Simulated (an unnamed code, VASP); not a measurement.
# Two plane-wave programs on Ta2N

INCAR

```
PREC     = Accurate       # precision mode
ENCUT    = 520            # plane-wave cutoff, eV
EDIFF    = 1E-6           # SCF threshold, eV
ISMEAR   = 0              # smearing method
SIGMA    = 0.15           # smearing width, eV
LREAL    = F              # projectors in reciprocal space
LASPH    = T              # aspherical terms in the spheres
NELM     = 100            # most SCF steps
ALGO     = Normal         # electronic algorithm
ISIF     = 2              # what is computed and relaxed
LWAVE    = F              # write WAVECAR
LCHARG   = F              # write CHGCAR
NBANDS   = 50             # bands
```

Contents of KPOINTS:

```
Automatic mesh
0
Gamma
  9 9 8
```

The input POSCAR:

```
Ta2N
1.0
    5.3378662704      0.0000000000      0.0000000000
   -2.6689331352      4.6227277921      0.0000000000
    0.0000000000      0.0000000000      4.6861127988
Ta N
6 3
Direct
    0.7147405334      0.7147405334      0.7526041962
    0.0000000000      0.2852594666      0.7526041962
    0.2852594666      0.0000000000      0.7526041962
    0.2852594666      0.2852594666      0.2473958038
    0.0000000000      0.7147405334      0.2473958038
    0.7147405334      0.0000000000      0.2473958038
    0.6666666667      0.3333333333      0.5000000000
    0.3333333333      0.6666666667      0.5000000000
    0.0000000000      0.0000000000      0.0000000000
```

Input for the unnamed code:

```yaml
crystal:
  lattice:
    - [5.3378662704, 0.0, 0.0]
    - [-2.6689331352, 4.6227277921, 0.0]
    - [0.0, 0.0, 4.6861127988]
  atoms:
    - { symbol: Ta, position: [0.7147405334, 0.7147405334, 0.7526041962] }
    - { symbol: Ta, position: [0.0, 0.2852594666, 0.7526041962] }
    - { symbol: Ta, position: [0.2852594666, 0.0, 0.7526041962] }
    - { symbol: Ta, position: [0.2852594666, 0.2852594666, 0.2473958038] }
    - { symbol: Ta, position: [0.0, 0.7147405334, 0.2473958038] }
    - { symbol: Ta, position: [0.7147405334, 0.0, 0.2473958038] }
    - { symbol: "N", position: [0.6666666667, 0.3333333333, 0.5] }
    - { symbol: "N", position: [0.3333333333, 0.6666666667, 0.5] }
    - { symbol: "N", position: [0.0, 0.0, 0.0] }
basis:
  ecutwfc: 520.0
kpoints:
  mp_grid: { grid: [9, 9, 8] }
hamiltonian:
  xc: lda
  pseudopotentials: { kind: paw, paw: { folder: soft_1 } }
scf:
  occupations: { method: gaussian, width: 0.15 }
output:
  forces: true
  stress: true
  eigenvalues: true
```

Alike in both runs: task single point; functional LDA; k mesh 9 × 9 × 8; occupations gaussian, width 0.15 eV; no spin polarisation.

|  | VASP | unnamed code |
| --- | --- | --- |
| version | VASP 6.6.1 | unnamed code |
| potentials or method | VASP PAW LDA potentials, release 64 (Ta_pv, N), cutoff 520 eV | scalar-relativistic, plane waves, PAW |
| valence electrons in the cell | 81 | 93 |

|  | VASP | unnamed code | unnamed code less VASP |
| --- | --- | --- | --- |
| gap on the k mesh at the Fermi level (eV) | none | none | - |
| rms of the force components (eV/Å) | 4.589 | 4.537 | -0.0524 |

LDA's correlation is that of Perdew and Zunger in VASP and of Perdew and Wang (1992) in the unnamed code. Atom by atom the forces differ by 0.053 eV/Å (rms over components). A gap of «none» marks a metal or a gap that the smearing closes. VASP's potentials hold 81 valence electrons a cell and the unnamed code's 93, so a difference there can come from the potentials and not from the codes.

Spin-orbit coupling is off throughout.

Cost of the runs:

|  | unnamed code | VASP |
| --- | --- | --- |
| wall time | 8.7 s | not given |
| run on | 4 threads | 1 core |
| processor | AMD EPYC 7R43 (Zen 3) | Intel Xeon 6975P-C (Granite Rapids) |
| launch command | `dft run input.yaml --threads 4 --pin off --max-ram 8192MiB --backend cpu --events-out ev --progress --plain --runs-dir out` | `mpirun -np 1 vasp_std > vasp.out` |

Each run was timed once on a shared host, so it is rough. A time includes anything else that the run computed. The unnamed code was a development build.
